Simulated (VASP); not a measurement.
A run of VASP 6.6.1 is set up as follows.

Contents of INCAR:

```
  PREC = Accurate
  ENCUT = 520
  EDIFF = 1E-6
  ISMEAR = -1
  SIGMA = 0.05
  LREAL = F
  LASPH = T
  NELM = 120
  ALGO = Normal
  ISIF = 2
  LWAVE = F
  LCHARG = F
  GGA = PS
  NBANDS = 46
  GGA_COMPAT = F
```

KPOINTS

```
regular mesh
0
Gamma
  6 6 2
```

File POSCAR:

```
In3GaN4
1.0
    3.5369290000      0.0000000000      0.0000000000
   -1.7684640000      3.0630700000      0.0000000000
    0.0000000000      0.0000000000     11.0204370000
Ga In N
1 3 4
Direct
    0.6666670000      0.3333330000      0.2155030000
    0.6666670000      0.3333330000      0.7039000000
    0.3333330000      0.6666670000      0.4424460000
    0.3333330000      0.6666670000      0.9653550000
    0.3333330000      0.6666670000      0.1622920000
    0.3333330000      0.6666670000      0.6393830000
    0.6666670000      0.3333330000      0.3779290000
    0.6666670000      0.3333330000      0.9008380000
```

Potentials or basis: VASP PAW PBE potentials, release 64 (Ga_d, In_d, N).

Run with:

```sh
$ cat potpaw_PBE.64/Ga_d/POTCAR potpaw_PBE.64/In_d/POTCAR potpaw_PBE.64/N/POTCAR > POTCAR
$ mpirun -np 1 vasp_std > vasp.out
```

Task: Predict the band gap on the k mesh.

Result: Zero (filled and empty bands touch).

Task: What does it give for the largest force?

Result: 2.910 eV/Å.

Task: Estimate the pressure.

Result: -2.8 GPa.

Stress tensor (GPa, compression positive):
```
-6.53  0.00  0.00
 0.00 -6.53  0.00
 0.00  0.00  4.67
```

Caveat: the PAW data sets were made with another functional, which shifts forces and pressure a little; spin-orbit coupling is left out, which moves the levels of the heavy elements.

Time and hardware: the PBEsol single point behind this (8 atoms in its input) took 83 s of wall time on one MPI rank of AMD EPYC 7R43 (Zen 3). The host was shared, so the time is rough.
